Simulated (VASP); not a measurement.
# MgSe (P6_3mc) in VASP: a series of runs

Runs on MgSe. Level: PBE. Tasks: single point.

All numbers are computed with VASP 6.6.1; they aren't measurements. Logs are shortened: lines on timing, memory, paths and dates and some standing lists are left out, and cuts for length are marked.

### 1 The cell of the first run

The structure is hexagonal, space group P6_3mc (No. 186). The conventional cell has a = 4.255 Å, b = 4.255 Å, c = 6.865 Å, α = 90.00°, β = 90.00°, γ = 120.00°. Within 3.4 Å of Mg (site symmetry 3m) lie 4 Se at 2.59 to 2.60 Å. Within 3.4 Å of Se (site symmetry 3m) lie 4 Mg at 2.59 to 2.60 Å.

### 2 Single point, PBE

File INCAR:

```
SYSTEM = MgSe
PREC = Accurate
ENCUT = 600
EDIFF = 1E-6
ISMEAR = -1
SIGMA = 0.02
LREAL = .False.
LASPH = .True.
NELM = 120
ALGO = Normal
ISIF = 2
LWAVE = .False.
LCHARG = .False.
GGA = PE
NBANDS = 16
GGA_COMPAT = .False.
```

File KPOINTS:

```
Automatic mesh
0
Gamma
  7 7 4
  0 0 0
```

File POSCAR:

```
MgSe
1.0
    4.2553970103      0.0000000000      0.0000000000
   -2.1276985052      3.6852819141      0.0000000000
    0.0000000000      0.0000000000      6.8654692919
Mg Se
2 2
Direct
    0.6666666667      0.3333333333      0.4981158764
    0.3333333333      0.6666666667      0.9981158764
    0.6666666667      0.3333333333      0.8768841236
    0.3333333333      0.6666666667      0.3768841236
```

Potentials or basis: VASP PAW PBE potentials, release 64 (Mg, Se).

Command:

```sh
$ cat potpaw_PBE.64/Mg/POTCAR potpaw_PBE.64/Se/POTCAR > POTCAR
$ mpirun -np 1 vasp_std > vasp.out
```

OUTCAR:

```text
SYSTEM = MgSe
   PREC = Accurate
   ENCUT = 600
   EDIFF = 1E-6
   ISMEAR = -1
   LREAL = .False.
   LASPH = .True.
   NELM = 120
   ISIF = 2
   GGA = PE

 ion  position               nearest neighbor table
   1  0.667  0.333  0.498-   4 2.59   4 2.59   4 2.59   3 2.60
   2  0.333  0.667  0.998-   3 2.59   3 2.59   3 2.59   4 2.60
   3  0.667  0.333  0.877-   2 2.59   2 2.59   2 2.59   1 2.60
   4  0.333  0.667  0.377-   1 2.59   1 2.59   1 2.59   2 2.60

  LATTYP: Found a hexagonal cell.
 ALAT       =     4.2553970103
 C/A-ratio  =     1.6133557633

  Lattice vectors:

 A1 = (   4.2553970103,   0.0000000000,   0.0000000000)
 A2 = (  -2.1276985052,   3.6852819141,   0.0000000000)
 A3 = (   0.0000000000,   0.0000000000,   6.8654692919)

Analysis of symmetry for initial positions (statically):
=====================================================================
 Subroutine PRICEL returns:
 Original cell was already a primitive cell.

 Routine SETGRP: Setting up the symmetry group for a
 hexagonal supercell.

 Subroutine GETGRP returns: Found 12 space group operations
 (whereof  6 operations were pure point group operations)
 out of a pool of 24 trial point group operations.

The static configuration has the point symmetry C_3v.
 The point group associated with its full space group is C_6v.

Analysis of symmetry for dynamics (positions and initial velocities):
=====================================================================
 Subroutine PRICEL returns:
 Original cell was already a primitive cell.

 Routine SETGRP: Setting up the symmetry group for a
 hexagonal supercell.

 Subroutine GETGRP returns: Found 12 space group operations
 (whereof  6 operations were pure point group operations)
 out of a pool of 24 trial point group operations.

The dynamic configuration has the point symmetry C_3v.
 The point group associated with its full space group is C_6v.

 Subroutine INISYM returns: Found 12 space group operations
 (whereof  6 operations are pure point group operations),
 and found     1 'primitive' translations

----------------------------------------------------------------------------------------

                                     Primitive cell

  volume of cell :     107.6666

  direct lattice vectors                    reciprocal lattice vectors
     4.255397010  0.000000000  0.000000000     0.234995700  0.135674831  0.000000000
    -2.127698505  3.685281914  0.000000000     0.000000000  0.271349662  0.000000000
     0.000000000  0.000000000  6.865469292     0.000000000  0.000000000  0.145656467

  length of vectors
[... 88 lines left out ...]
   NSW    =      0    number of steps for IOM
   IBRION =     -1    ionic relax: 0-MD 1-quasi-New 2-CG
   NFREE  =      0    steps in history (QN), initial steepest desc. (CG)
   ISIF   =      2    stress and relaxation
   ISYM   =      2    0-nonsym 1-usesym 2-fastsym
   POTIM  = 0.5000    time-step for ionic-motion
   TEBEG  =    0.0;   TEEND  =   0.0 temperature during run
   PSTRESS=    0.0 pullay stress
   NELECT =      16.0000    total number of electrons
   NUPDOWN=      -1.0000    fix difference up-down
   EMIN   =  10.00;   EMAX   =-10.00  energy-range for DOS
   EFERMI =   0.00;   METHOD = LEGACY
   ISMEAR =    -1;   SIGMA  =   0.02  broadening in eV -4-tet -1-fermi 0-gaus
   EFERMI_NEDOS =   21; number of points for ismear=-14 and -15
   IALGO  =     38    algorithm
   IMIX   =      4    mixing-type and parameters
     AMIX     =   0.40;   BMIX     =  1.00
     AMIX_MAG =   1.60;   BMIX_MAG =  1.00
  volume/ion in A,a.u.               =      26.92       181.64
  Fermi-wavevector in a.u.,A,eV,Ry     =   0.867137  1.638652 10.230587  0.751927
  Thomas-Fermi vector in A             =   1.985628
   LORBIT       =      0    0 simple, 1 ext, 2 COOP (PROOUT), +10 PAW based schemes
   GGA     = PE    functional components
   LHFCALC =     F    Hartree Fock is set to
   AEXX    =    0.0000 exact exchange contribution
   IVDW    =     0    specifies the selected vdW correction
   LEPSILON=     F    determine dielectric tensor
   LRPA    =     F    only Hartree local field effects (RPA)
 non-spin polarized calculation
  energy-cutoff  :      600.00
  volume of cell :      107.67
 maximum number of plane-waves:      3652
 NGX is ok and might be reduce to    36
   NGX = 17   NGY = 17   NGZ = 27

 number of electron      15.9999999 magnetization

 Free energy of the ion-electron system (eV)
  ---------------------------------------------------
  ext. energy  EPLUGINS =         0.00000000
  ---------------------------------------------------
  free energy    TOTEN  =       -15.06039593 eV

  energy without entropy =      -15.06039593  energy(sigma->0) =      -15.06039593

 E-fermi :   1.0240     XC(G=0):  -8.0848

 val. band max:        0.5969657298   @ k =   0.0000   0.0000   0.0000
 cond. band min:       3.1503206075   @ k =   0.0000   0.0000   0.0000
 fundamental gap:      2.5533548777
 Fermi energy:         1.0239611859

 k-point     1 :       0.0000    0.0000    0.0000
  band No.  band energies     occupation
      1     -11.0029      2.00000
      2     -10.4539      2.00000
      3      -2.5738      2.00000
      4       0.1007      2.00000
      5       0.1007      2.00000
      6       0.5300      2.00000
[... 433 lines left out ...]
      3      -2.2256      2.00000
      4      -2.2256      2.00000
      5      -1.1611      2.00000
      6      -1.1611      2.00000
[... 8 lines left out ...]
     15       8.9397      0.00000
     16       8.9397      0.00000

------------------------ aborting loop because EDIFF is reached ----------------------------------------

  FORCE on cell =-STRESS in cart. coord.  units (eV):
  Direction    XX          YY          ZZ          XY          YZ          ZX
  --------------------------------------------------------------------------------------
  -------------------------------------------------------------------------------------
  Total       -0.0061259     -0.0061259     -0.0124783      0.0000000     -0.0000000      0.0000000
  in kB       -0.0911589     -0.0911589     -0.1856884      0.0000000     -0.0000000      0.0000000
  external PRESSURE =      -0.1226688 kB  Pullay stress =       0.0000000 kB

 VOLUME and BASIS-vectors are now :
 -----------------------------------------------------------------------------
  energy-cutoff  :      600.00
  volume of cell :      107.67
      direct lattice vectors                 reciprocal lattice vectors
     4.255397010  0.000000000  0.000000000     0.234995700  0.135674831  0.000000000
    -2.127698505  3.685281914  0.000000000     0.000000000  0.271349662  0.000000000
     0.000000000  0.000000000  6.865469292     0.000000000  0.000000000  0.145656467

 POSITION                                       TOTAL-FORCE (eV/Angst)
 -----------------------------------------------------------------------------------
      2.12770      1.22843      3.41980        -0.000000     -0.000000     -0.001477
     -0.00000      2.45685      6.85253        -0.000000     -0.000000     -0.001477
      2.12770      1.22843      6.02022         0.000000     -0.000000      0.001477
     -0.00000      2.45685      2.58749        -0.000000      0.000000      0.001477
 -----------------------------------------------------------------------------------
    total drift:                               -0.000000      0.000000     -0.000247

  FREE ENERGIE OF THE ION-ELECTRON SYSTEM (eV)
  ---------------------------------------------------
  free  energy   TOTEN  =       -15.0603959314 eV

  energy  without entropy=      -15.0603959314  energy(sigma->0) =      -15.06039593
```

OSZICAR:

```text
N       E                     dE             d eps       ncg     rms          rms(c)
DAV:   1     0.648673055661E+02    0.64867E+02   -0.60268E+03   768   0.876E+02
DAV:   2    -0.944811255080E+01   -0.74315E+02   -0.67762E+02  1088   0.132E+02
DAV:   3    -0.156987072425E+02   -0.62506E+01   -0.62256E+01  1008   0.421E+01
DAV:   4    -0.157640333449E+02   -0.65326E-01   -0.65318E-01   912   0.516E+00
DAV:   5    -0.157646589237E+02   -0.62558E-03   -0.62557E-03   992   0.523E-01    0.419E+00
DAV:   6    -0.151145493367E+02    0.65011E+00   -0.84537E-01   880   0.402E+00    0.256E+00
DAV:   7    -0.150483309704E+02    0.66218E-01   -0.35983E-01   960   0.262E+00    0.138E+00
DAV:   8    -0.150604963388E+02   -0.12165E-01   -0.19008E-02   832   0.830E-01    0.438E-01
DAV:   9    -0.150600240098E+02    0.47233E-03   -0.50918E-04  1008   0.137E-01    0.244E-01
DAV:  10    -0.150603771863E+02   -0.35318E-03   -0.14835E-03   832   0.167E-01    0.524E-02
DAV:  11    -0.150603905983E+02   -0.13412E-04   -0.12336E-04   888   0.547E-02    0.383E-02
DAV:  12    -0.150603956718E+02   -0.50736E-05   -0.32430E-05   960   0.264E-02    0.801E-03
DAV:  13    -0.150603959314E+02   -0.25952E-06   -0.10037E-06   904   0.497E-03
   1 F= -.15060396E+02 E0= -.15060396E+02  d E =-.296229E-11
```

stdout:

```text
POSCAR found type information on POSCAR MgSe
 POSCAR found :  2 types and       4 ions
 scaLAPACK will be used
 LDA part: xc-table for (Slater+PW92), standard interpolation
 POSCAR, INCAR and KPOINTS ok, starting setup
 FFT: planning ... GRIDC
 FFT: planning ... GRID_SOFT
 FFT: planning ... GRID
 WAVECAR not read
 entering main loop
```

Run time: 37 s. Hardware: 1 thread of Intel Xeon Platinum 8488C (Sapphire Rapids), shared host; peak memory 0.25 GiB.

Results:

| Item | Value |
| --- | --- |
| Free energy | -15.0604 eV |
| Pressure | 0.0 GPa |
| Band gap on the k mesh | 2.55 eV, direct |

### 3 Single point, PBE

File INCAR:

```
ALGO = Normal
EDIFF = 1E-6
ENCUT = 600
GGA = PE
GGA_COMPAT = False
ISIF = 2
ISMEAR = -1
LASPH = True
LCHARG = True
LELF = True
LREAL = False
LVHAR = True
LWAVE = False
NBANDS = 16
NELM = 120
PREC = Accurate
SIGMA = 0.02
```

File KPOINTS:

```
k-points
0
Gamma
  7 7 4
```

POSCAR is that of step 2.

Potentials or basis: VASP PAW PBE potentials, release 64 (Mg, Se).

Command:

```sh
$ cat potpaw_PBE.64/Mg/POTCAR potpaw_PBE.64/Se/POTCAR > POTCAR
$ mpirun -np 1 vasp_std > vasp.out
```

OUTCAR:

```text
EDIFF = 1E-6
   ENCUT = 600
   GGA = PE
   ISIF = 2
   ISMEAR = -1
   LASPH = True
   LREAL = False
   NELM = 120
   PREC = Accurate

 ion  position               nearest neighbor table
   1  0.667  0.333  0.498-   4 2.59   4 2.59   4 2.59   3 2.60
   2  0.333  0.667  0.998-   3 2.59   3 2.59   3 2.59   4 2.60
   3  0.667  0.333  0.877-   2 2.59   2 2.59   2 2.59   1 2.60
   4  0.333  0.667  0.377-   1 2.59   1 2.59   1 2.59   2 2.60

  LATTYP: Found a hexagonal cell.
 ALAT       =     4.2553970103
 C/A-ratio  =     1.6133557633

  Lattice vectors:

 A1 = (   4.2553970103,   0.0000000000,   0.0000000000)
 A2 = (  -2.1276985052,   3.6852819141,   0.0000000000)
 A3 = (   0.0000000000,   0.0000000000,   6.8654692919)

Analysis of symmetry for initial positions (statically):
=====================================================================
 Subroutine PRICEL returns:
 Original cell was already a primitive cell.

 Routine SETGRP: Setting up the symmetry group for a
 hexagonal supercell.

 Subroutine GETGRP returns: Found 12 space group operations
 (whereof  6 operations were pure point group operations)
 out of a pool of 24 trial point group operations.

The static configuration has the point symmetry C_3v.
 The point group associated with its full space group is C_6v.

Analysis of symmetry for dynamics (positions and initial velocities):
=====================================================================
 Subroutine PRICEL returns:
 Original cell was already a primitive cell.

 Routine SETGRP: Setting up the symmetry group for a
 hexagonal supercell.

 Subroutine GETGRP returns: Found 12 space group operations
 (whereof  6 operations were pure point group operations)
[... 122 lines left out ...]
   EFERMI_NEDOS =   21; number of points for ismear=-14 and -15
   IALGO  =     38    algorithm
   IMIX   =      4    mixing-type and parameters
     AMIX     =   0.40;   BMIX     =  1.00
     AMIX_MAG =   1.60;   BMIX_MAG =  1.00
  volume/ion in A,a.u.               =      26.92       181.64
  Fermi-wavevector in a.u.,A,eV,Ry     =   0.867137  1.638652 10.230587  0.751927
  Thomas-Fermi vector in A             =   1.985628
   LORBIT       =      0    0 simple, 1 ext, 2 COOP (PROOUT), +10 PAW based schemes
   GGA     = PE    functional components
   LHFCALC =     F    Hartree Fock is set to
   AEXX    =    0.0000 exact exchange contribution
   IVDW    =     0    specifies the selected vdW correction
   LEPSILON=     F    determine dielectric tensor
   LRPA    =     F    only Hartree local field effects (RPA)
 non-spin polarized calculation
  energy-cutoff  :      600.00
  volume of cell :      107.67
 maximum number of plane-waves:      3652
 NGX is ok and might be reduce to    36
   NGX = 17   NGY = 17   NGZ = 27

 number of electron      15.9999999 magnetization

 Free energy of the ion-electron system (eV)
  ---------------------------------------------------
  ext. energy  EPLUGINS =         0.00000000
  ---------------------------------------------------
  free energy    TOTEN  =       -15.06039593 eV

  energy without entropy =      -15.06039593  energy(sigma->0) =      -15.06039593

 E-fermi :   1.0240     XC(G=0):  -8.0848

 val. band max:        0.5969657298   @ k =   0.0000   0.0000   0.0000
 cond. band min:       3.1503206075   @ k =   0.0000   0.0000   0.0000
 fundamental gap:      2.5533548777
 Fermi energy:         1.0239611859

 k-point     1 :       0.0000    0.0000    0.0000
  band No.  band energies     occupation
      1     -11.0029      2.00000
      2     -10.4539      2.00000
      3      -2.5738      2.00000
      4       0.1007      2.00000
      5       0.1007      2.00000
      6       0.5300      2.00000
[... 433 lines left out ...]
      3      -2.2256      2.00000
      4      -2.2256      2.00000
      5      -1.1611      2.00000
      6      -1.1611      2.00000
[... 8 lines left out ...]
     15       8.9397      0.00000
     16       8.9397      0.00000

------------------------ aborting loop because EDIFF is reached ----------------------------------------

  FORCE on cell =-STRESS in cart. coord.  units (eV):
  Direction    XX          YY          ZZ          XY          YZ          ZX
  --------------------------------------------------------------------------------------
  -------------------------------------------------------------------------------------
  Total       -0.0061259     -0.0061259     -0.0124783      0.0000000     -0.0000000      0.0000000
  in kB       -0.0911589     -0.0911589     -0.1856884      0.0000000     -0.0000000      0.0000000
  external PRESSURE =      -0.1226688 kB  Pullay stress =       0.0000000 kB

 VOLUME and BASIS-vectors are now :
 -----------------------------------------------------------------------------
  energy-cutoff  :      600.00
  volume of cell :      107.67
      direct lattice vectors                 reciprocal lattice vectors
     4.255397010  0.000000000  0.000000000     0.234995700  0.135674831  0.000000000
    -2.127698505  3.685281914  0.000000000     0.000000000  0.271349662  0.000000000
     0.000000000  0.000000000  6.865469292     0.000000000  0.000000000  0.145656467

 POSITION                                       TOTAL-FORCE (eV/Angst)
 -----------------------------------------------------------------------------------
      2.12770      1.22843      3.41980        -0.000000     -0.000000     -0.001477
     -0.00000      2.45685      6.85253        -0.000000     -0.000000     -0.001477
      2.12770      1.22843      6.02022         0.000000     -0.000000      0.001477
     -0.00000      2.45685      2.58749        -0.000000      0.000000      0.001477
 -----------------------------------------------------------------------------------
    total drift:                               -0.000000      0.000000     -0.000247

  FREE ENERGIE OF THE ION-ELECTRON SYSTEM (eV)
  ---------------------------------------------------
  free  energy   TOTEN  =       -15.0603959314 eV

  energy  without entropy=      -15.0603959314  energy(sigma->0) =      -15.06039593
```

It took 43 s on 1 thread of Intel Xeon Platinum 8488C (Sapphire Rapids), shared host; peak memory 0.26 GiB.

Results:

* Free energy: -15.0604 eV
* Pressure: 0.0 GPa
* Band gap on the k mesh: 2.55 eV, direct

Levels at points of the mesh, in eV from the valence-band top:
```csv
k point,band 4,band 5,band 6,band 7,band 8,band 9,band 10,band 11,band 12,band 13
"(0.00, 0.00, 0.00)",-0.50,-0.50,-0.07,-0.07,0.00,2.55,3.84,6.74,6.74,7.29
"(0.00, 0.00, 0.50)",-1.96,-0.29,-0.29,-0.29,-0.29,4.07,4.07,6.89,6.89,6.94
```
